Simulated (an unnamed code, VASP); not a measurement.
## One calculation of TaPSe4, two programs

```
Ta P Se
1.0
     0.00000    4.15581    4.15581
     4.15581    0.00000    4.15581
     4.15581    4.15581    0.00000
Ta P Se
1 1 4
Cartesian
  2.0779 2.0779 2.0779
  4.1558 4.1558 4.1558
  5.2013 7.2661 5.2013
  5.2013 5.2013 7.2661
  7.2661 7.2661 7.2661
  7.2661 5.2013 5.2013
```

Change from the starting cell: species swapped into the TmNi4Au type (F-43m, No. 216).

Alike in both runs: task relaxation of cell and atoms; functional PBE; k mesh 4 × 4 × 4; occupations gaussian, width 0.1 eV; collinear spin.

|  | VASP | unnamed code |
| --- | --- | --- |
| version | VASP 6.6.1 | unnamed code |
| potentials or method | VASP PAW PBE potentials, release 64 (Ta_pv, P, Se), cutoff 600 eV | scalar-relativistic, plane waves, PAW |
| valence electrons in the cell | 40 | 82 |

|  | VASP | unnamed code | unnamed code less VASP |
| --- | --- | --- | --- |
| gap on the k mesh at the Fermi level, each at its own relaxed structure (eV) | none | none | - |
| net moment per atom (μB) | 0.00 | 0.00 | 0.000 |
| relaxed volume (Å³/atom) | 19.67 | 19.65 | -0.016 |
| relaxed length of the cell vector where the two differ most in proportion (Å) | 5.506 | 5.504 | -0.0015 |

A gap of «none» marks a metal or a gap that the smearing closes. VASP's potentials hold 40 valence electrons a cell and the unnamed code's 82, so a difference there can come from the potentials and not from the codes. The unnamed code's warnings: seeded moment not kept.

Spin-orbit coupling is off throughout. Noted on VASP's run: the volume moved by over 15 %.

Time and hardware:

- unnamed code: 96 s of wall time on 1 thread of an Arm Neoverse V1, started by `dft run input.yaml --threads 1 --pin off --max-ram 2048MiB --backend cpu --events-out ev --progress --plain --runs-dir out`.

Each run was timed once on a host shared with other jobs, which can slow it. The unnamed code's time covers its whole relaxation, of 5 steps. The unnamed code was a development build. These times show the scale of the cost.
